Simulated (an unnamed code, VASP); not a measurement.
**One calculation of Ta2Tl, two programs**

Contents of INCAR:

```
PREC = Accurate ; ENCUT = 520
EDIFF = 1E-6 ; ISMEAR = -1
SIGMA = 0.05 ; LREAL = False
LASPH = True ; NELM = 60
ALGO = Normal ; ISIF = 2
LWAVE = False ; LCHARG = True
GGA = PS ; LELF = True
LVHAR = True ; NBANDS = 44
```

KPOINTS

```
Automatic mesh
0
Gamma
  7 7 7
```

POSCAR

```
Ta2Tl
1.0
    0.0000000000      3.9250271880      3.9250271880
    3.9250271880      0.0000000000      3.9250271880
    3.9250271880      3.9250271880      0.0000000000
Tl Ta
2 4
Direct
    0.1250000000      0.1250000000      0.1250000000
   -0.1250000000     -0.1250000000     -0.1250000000
    0.5000000000      0.5000000000      0.5000000000
    0.5000000000      0.5000000000      0.0000000000
    0.5000000000      0.0000000000      0.5000000000
    0.0000000000      0.5000000000      0.5000000000
```

Input for the unnamed code:

```yaml
crystal:
  lattice:
    - [0.0, 3.925027188, 3.925027188]
    - [3.925027188, 0.0, 3.925027188]
    - [3.925027188, 3.925027188, 0.0]
  atoms:
    - { symbol: Tl, position: [0.125, 0.125, 0.125] }
    - { symbol: Tl, position: [-0.125, -0.125, -0.125] }
    - { symbol: Ta, position: [0.5, 0.5, 0.5] }
    - { symbol: Ta, position: [0.5, 0.5, 0.0] }
    - { symbol: Ta, position: [0.5, 0.0, 0.5] }
    - { symbol: Ta, position: [0.0, 0.5, 0.5] }
kpoints:
  mp_grid: { grid: [7, 7, 7] }
  band_path:
    path:
      - [0.0, 0.0, 0.0]
      - [0.5, 0.0, 0.5]
      - [0.625, 0.25, 0.625]
      - [0.375, 0.375, 0.75]
      - [0.0, 0.0, 0.0]
      - [0.5, 0.5, 0.5]
      - [0.5, 0.25, 0.75]
      - [0.5, 0.0, 0.5]
    npoints: 14
scf:
  occupations: { method: fermi_dirac, width: 0.05 }
hamiltonian:
  xc: pbesol
  pseudopotentials: { kind: all_electron, lapw: { basis_error: 0.001 } }
output:
  forces: true
  stress: true
  eigenvalues: true
  populations: true
  dos: { projected: true, de: 0.2, e_range: [-14, 8] }
```

Alike in both runs: task single point; functional PBEsol; k mesh 7 × 7 × 7; occupations fermi-dirac, width 0.05 eV; no spin polarisation.

|  | VASP | unnamed code |
| --- | --- | --- |
| version | VASP 6.6.1 | unnamed code |
| potentials or method | VASP PAW PBE potentials, release 64 (Tl_d, Ta_pv), cutoff 520 eV | all-electron LAPW, scalar-relativistic |

|  | VASP | unnamed code | unnamed code less VASP |
| --- | --- | --- | --- |
| pressure (GPa) | 0.1 | -0.1 | -0.13 |

VASP's potentials were made for PBE, not for PBEsol. The unnamed code ran all-electron here, and VASP with PAW potentials.

Neither program's run includes spin-orbit coupling.

Run times:

|  | unnamed code | VASP |
| --- | --- | --- |
| wall time | 91 s | not given |
| run on | 2 threads | 1 core |
| processor | Intel Xeon 6975P-C (Granite Rapids) | Intel Xeon 6975P-C (Granite Rapids) |
| launch command | `dft run input.yaml --threads 2 --pin off --max-ram 5120MiB --backend cpu --events-out ev --progress --plain --runs-dir out` | `mpirun -np 1 vasp_std > vasp.out` |

Each time is that of a single run on a shared host, so it is rough. A time includes anything else that the run computed. The unnamed code was a development build. These times show the scale of the cost.
